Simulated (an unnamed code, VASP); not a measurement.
**Two plane-wave programs on Ge6BiP3**

```
Ge Bi P
1.0
     0.00000    5.11155    5.11155
     5.11155    0.00000    5.11155
     5.11155    5.11155    0.00000
Ge Bi P
6 1 3
Direct
  0.72970 0.27030 0.27030
  0.27030 0.27030 0.72970
  0.27030 0.72970 0.72970
  0.27030 0.72970 0.27030
  0.72970 0.27030 0.72970
  0.72970 0.72970 0.27030
  0.00000 0.00000 0.00000
  0.75000 0.75000 0.75000
  0.25000 0.25000 0.25000
  0.50000 0.50000 0.50000
```

Change from the starting cell: species swapped into the Cs3GaF6 type (Fm-3m, No. 225).

Alike in both runs: functional PBE; k mesh 4 × 4 × 4; occupations gaussian, width 0.1 eV; no spin polarisation.

The unnamed code relaxed the structure, and its values are those at the end. VASP's run is a single point on that final structure, the one shown.

|  | VASP | unnamed code |
| --- | --- | --- |
| version | VASP 6.6.1 | unnamed code |
| potentials or method | VASP PAW PBE potentials, release 64 (Ge_d, Bi_d, P) | scalar-relativistic, plane waves, PAW |
| plane-wave cutoff (eV) | 520 | 420 |
| valence electrons in the cell | 114 | 114 |

```tsv
	VASP	unnamed code	unnamed code less VASP
gap on the k mesh at the Fermi level (eV)	none	none	-
pressure (GPa)	0.3	0.4	+0.03
rms of the force components (eV/Å)	0.014	0.011	-0.0031
```

A gap of «none» marks a metal or a gap that the smearing closes. The functional is the same, so the differences come from potentials, cutoffs and numerics.

Spin-orbit coupling is off throughout.

Run times:

|  | unnamed code | VASP |
| --- | --- | --- |
| wall time | 54 s | not given |
| run on | 1 thread | 1 core |
| processor | Intel Xeon at 2.8 GHz (Skylake/Cascade Lake) | AMD EPYC 7R43 (Zen 3) |
| launch command | `dft run input.yaml --threads 1 --pin off --max-ram 2560MiB --backend cpu --events-out ev --progress --plain --runs-dir out` | `mpirun -np 1 vasp_std > vasp.out` |

Each run was timed once on a host shared with other jobs, which can slow it. The unnamed code's time covers its whole relaxation, of 9 steps. The unnamed code was a development build.
